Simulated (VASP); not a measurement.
A run of VASP 6.6.1 is set up as follows.

The input POSCAR:

```
ZnSe
1.0
    0.0000000000      2.8700000000      2.8700000000
    2.8700000000      0.0000000000      2.8700000000
    2.8700000000      2.8700000000      0.0000000000
Zn Se
1 1
Direct
    0.0060350202      0.0060350202      0.0060350202
    0.2500000000      0.2500000000      0.2500000000
```

INCAR.step1

```
SYSTEM = ZnSe
  PREC = Accurate
  ENCUT = 520
  EDIFF = 1E-5
  ISMEAR = -1
  SIGMA = 0.05
  LREAL = .FALSE.
  LASPH = .TRUE.
  NELM = 60
  ALGO = Normal
  ISIF = 2
  LWAVE = .TRUE.
  LCHARG = .FALSE.
  GGA = PE
  NBANDS = 16
```

The input INCAR.step2:

```
SYSTEM = ZnSe
  PREC = Accurate
  ENCUT = 520
  EDIFF = 1E-6
  ISMEAR = -1
  SIGMA = 0.05
  LREAL = .FALSE.
  LASPH = .TRUE.
  NELM = 60
  ALGO = Normal
  ISIF = 2
  LWAVE = .FALSE.
  LCHARG = .FALSE.
  GGA = PE
  LHFCALC = .TRUE.
  HFSCREEN = 0.2079
  PRECFOCK = Normal
  ISTART = 1
  NBANDS = 16
```

File KPOINTS:

```
regular mesh
0
G
  4 4 4
  0 0 0
```

Potentials or basis: VASP PAW PBE potentials, release 64 (Zn, Se).

Launch:

```bash
$ cat potpaw_PBE.64/Zn/POTCAR potpaw_PBE.64/Se/POTCAR > POTCAR
$ cp INCAR.step1 INCAR
$ mpirun -np 1 vasp_std > vasp.out
$ cp INCAR.step2 INCAR
$ mpirun -np 1 vasp_std > vasp.out
```

(1) Predict the pressure.

(2) Predict the largest force.

(3) What does it give for the band gap on the k mesh?

Answers

(1) -0.9 GPa.

(2) 0.344 eV/Å.

(3) 2.21 eV.

Caveat: the k points lie up to 0.47 Å⁻¹ apart; the PAW data sets were made with another functional, which shifts forces and pressure a little.

The HSE06 single point behind this (2 atoms in its input) took 19 min of wall time on one MPI rank of Intel Xeon 8259CL. The host was shared with other jobs, which can slow a run.
